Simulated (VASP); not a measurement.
Write the native input for VASP 6.6.1 that does the following.

```yaml
Task: single point
Functional: PBE
Potentials_or_basis: VASP PAW PBE potentials, release 64 (Y_sv, Li_sv)
Cutoff: 520 eV
k_mesh: 3 × 3 × 2
Occupations: gaussian, width 0.15 eV
Spin: no spin polarisation
Dipole_correction: no
Further_INCAR_settings: LREAL = Auto; ALGO = Normal; EDIFF = 1e-07; NBANDS = 104
```

The structure of LiY16 (a cell with a defect) lies in POSCAR:

```
LiY16
1.0
   -3.6500000000     -6.3219850000      0.0000000000
    5.4750000000     -3.1609930000      0.0000000000
    0.0000000000      0.0000000000     11.4683000000
Y Li
16 1
Direct
    0.7832291251      0.4720988688     -0.0059524951
    0.5003412452      0.3281232046      0.2644296016
    0.7513217348      0.5019211565      0.5080937018
    0.5002495291      0.3405040696      0.7514369174
    0.4999563261      0.0640088749      0.0050071065
    0.2477130328      0.8387060402      0.2618358432
    0.5006779500     -0.0014386269      0.5133772224
    0.2497094383      0.8369865662      0.7637075242
    0.2145441476      0.4707812125     -0.0080576023
    0.0010253931      0.3369433214      0.2560625376
    0.2497334717      0.5016214012      0.5087239608
   -0.0006941819      0.3221457965      0.7479546227
    0.0003694536     -0.0163153414      0.0154118745
    0.7516849272      0.8388560702      0.2610049441
    0.0003485231      0.0010533533      0.5076496952
    0.7513517703      0.8358447419      0.7639103442
    0.4969157547      0.6675949780      0.0714627277
```

The input as run:

INCAR

```
PREC = Accurate
ENCUT = 520
EDIFF = 1E-7
ISMEAR = 0
SIGMA = 0.15
LREAL = Auto
LASPH = T
NELM = 100
ALGO = Normal
ISIF = 2
LWAVE = F
LCHARG = T
GGA = PE
LELF = T
LVHAR = T
NBANDS = 104
```

KPOINTS

```
regular mesh
0
Gamma
  3 3 2
```

Potentials or basis: VASP PAW PBE potentials, release 64 (Y_sv, Li_sv).

Command:

```sh
$ cat potpaw_PBE.64/Y_sv/POTCAR potpaw_PBE.64/Li_sv/POTCAR > POTCAR
$ mpirun -np 1 vasp_std > vasp.out
```

It gave:

```
Largest force          : 0.159 eV/Å
Band gap on the k mesh : zero (an odd number of electrons rules out a gap without spin polarisation)
```

Run time: 39 min on 1 thread of AMD EPYC (Zen 3), on a shared host, peak memory 0.71 GiB.
